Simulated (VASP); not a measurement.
Input of a VASP 6.6.1 run:

File INCAR:

```
PREC = Accurate
ENCUT = 500
EDIFF = 1E-6
ISMEAR = 0
SIGMA = 0.01
LREAL = False
LASPH = True
NELM = 120
ALGO = Normal
ISIF = 2
LWAVE = False
LCHARG = True
GGA = PS
LELF = True
LVHAR = True
NBANDS = 30
GGA_COMPAT = False
```

Contents of KPOINTS:

```
regular mesh
0
Gamma
  3 3 3
```

Contents of POSCAR:

```
CsSnI3
1.0
    6.2873633123      0.0000000000      0.0000000000
    0.0000000000      6.2873633123      0.0000000000
    0.0000000000      0.0000000000      6.2873633123
Cs Sn I
1 1 3
Direct
    0.0000000000      0.0000000000      0.0000000000
    0.5000000000      0.5000000000      0.5000000000
    0.0000000000      0.5000000000      0.5000000000
    0.5000000000      0.0000000000      0.5000000000
    0.5000000000      0.5000000000      0.0000000000
```

Potentials or basis: VASP PAW PBE potentials, release 64 (Cs_sv, Sn_d, I).

Command:

```bash
$ cat potpaw_PBE.64/Cs_sv/POTCAR potpaw_PBE.64/Sn_d/POTCAR potpaw_PBE.64/I/POTCAR > POTCAR
$ mpirun -np 1 vasp_std > vasp.out
```

(1) Estimate the band gap on the k mesh.

(2) What does it give for the pressure?

Answers

(1) 3.04 eV.

(2) -1.5 GPa.

Caveat: the PAW data sets were made with another functional, which shifts forces and pressure a little; spin-orbit coupling is left out, which moves the levels of the heavy elements; an odd mesh through Γ misses points on the zone boundary, where band edges can lie.

Timing: the PBEsol single point behind this (5 atoms in its input) took 22 s on one MPI rank of Intel Xeon 8481C. The host was shared, so the time is rough.
